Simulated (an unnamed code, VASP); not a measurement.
**Two plane-wave programs on SnS2**

File INCAR:

```
SYSTEM = SnS2
ALGO = Normal
DIPOL = 0.5 0.5 0.500
EDIFF = 1E-6
ENCUT = 400
GGA = PE
GGA_COMPAT = .FALSE.
IDIPOL = 3
ISIF = 2
ISMEAR = 0
IVDW = 12
LASPH = .TRUE.
LCHARG = .FALSE.
LDIPOL = .TRUE.
LREAL = .FALSE.
LWAVE = .FALSE.
NBANDS = 20
NELM = 120
NELMDL = -8
PREC = Accurate
SIGMA = 0.02
```

File KPOINTS:

```
k-points
0
G
  9 9 1
  0 0 0
```

Contents of POSCAR:

```
SnS2
1.0
    3.5180000000      0.0000000000      0.0000000000
   -1.7590000000      3.0466773705      0.0000000000
    0.0000000000      0.0000000000     31.9155374534
S Sn
2 1
Direct
    0.0000000000      0.0000000000      0.4559292463
    0.6666666667      0.3333333333      0.5440994676
    0.3333333333      0.6666666667      0.5000146862
```

Input for the unnamed code:

```yaml
crystal:
  lattice:
    - [3.518, 0.0, 0.0]
    - [-1.759, 3.0466773705, 0.0]
    - [0.0, 0.0, 31.9155374534]
  atoms:
    - { symbol: S, position: [0.0, 0.0, 0.4559292463] }
    - { symbol: Sn, position: [0.3333333333, 0.6666666667, 0.5000146862] }
    - { symbol: S, position: [0.6666666667, 0.3333333333, 0.5440994676] }
  periodic: [true, true, false]
basis:
  ecutwfc: 420
kpoints:
  mp_grid: { grid: [9, 9, 1] }
hamiltonian:
  xc: pbe
  dispersion: d3bj
scf:
  occupations: { method: gaussian, width: 0.02 }
output:
  forces: true
  stress: true
  eigenvalues: true
```

Alike in both runs: task single point; functional PBE; dispersion D3(BJ); k mesh 9 × 9 × 1; occupations gaussian, width 0.02 eV; no spin polarisation.

|  | VASP | unnamed code |
| --- | --- | --- |
| version | VASP 6.6.1 | unnamed code |
| potentials or method | VASP PAW PBE potentials, release 64 (S, Sn_d), cutoff 400 eV | scalar-relativistic, plane waves, PAW |
| valence electrons in the cell | 26 | 26 |

|  | VASP | unnamed code | unnamed code less VASP |
| --- | --- | --- | --- |
| gap on the k mesh at the Fermi level (eV) | 1.95 | 1.95 | 0.000 |
| least direct gap on the mesh (eV) | 2.22 | 2.22 | -0.001 |
| rms of the force components (eV/Å) | 0.816 | 0.820 | +0.0035 |

The unnamed code's warnings: structure snapped to symmetry.

Time and hardware:

- unnamed code: 4.1 s of wall time on 1 thread of an Intel Xeon Platinum 8488C (Sapphire Rapids), started by `dft run input.yaml --threads 1 --pin off --max-ram 3072MiB --backend cpu --events-out ev --progress --plain --runs-dir out`.

Each run was timed once on a host shared with other jobs, which can slow it. A run may also have computed things that aren't shown. The unnamed code was a development build. These times show the scale of the cost.
